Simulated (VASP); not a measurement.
**SiC: single point with r2SCAN**

SiC:

```
Si C
1.0
     0.00000    0.00000   -5.04834
    -4.61295   -2.66329    0.00000
     0.00000    5.32657    0.00000
Si C
6 6
Direct
  0.50040 0.66667 0.66667
  0.50040 0.00000 0.33333
  0.50040 0.33333 0.00000
  0.00040 0.33333 0.33333
  0.00040 0.66667 0.00000
  0.00040 0.00000 0.66667
  0.12460 0.66667 0.66667
  0.12460 0.00000 0.33333
  0.12460 0.33333 0.00000
  0.62460 0.33333 0.33333
  0.62460 0.66667 0.00000
  0.62460 0.00000 0.66667
```

```yaml
Program: VASP 6.6.1
Task: single point
Functional: r2SCAN
Potentials_or_basis: VASP PAW PBE potentials, release 64 (Si, C)
Cutoff: 660 eV
k_mesh: 6 × 6 × 6
Occupations: gaussian, width 0.02 eV
Spin: no spin polarisation
Dipole_correction: no
Further_INCAR_settings: ALGO = Normal; EDIFF = 1e-06; NBANDS = 36
```

```json
{
  "Pressure": "-0.4 GPa",
  "Band gap on the k mesh": "2.66 eV"
}
```

Levels at points of the mesh, in eV from the valence-band top:
```tsv
k point	band 20	band 21	band 22	band 23	band 24	band 25	band 26	band 27	band 28	band 29
(0.00, 0.00, 0.00)	-1.38	-1.38	-0.11	0.00	0.00	2.66	2.66	5.38	6.78	7.19
(0.50, 0.00, 0.00)	-1.82	-0.75	-0.75	-0.75	-0.75	5.60	5.60	5.60	5.60	6.50
(0.00, 0.50, 0.00)	-1.51	-1.51	-1.30	-1.30	-1.26	3.23	4.67	5.56	5.56	6.36
(0.50, 0.50, 0.00)	-2.56	-2.56	-2.56	-2.44	-2.44	3.73	3.73	5.68	5.68	5.68
```

Wall time 11 min on 1 thread of Oxide Virtual Turin-like Processor, on a shared host, peak memory 0.37 GiB.

Caveat: the PAW data sets were made with another functional, which shifts forces and pressure a little. A k mesh can miss the band edges.
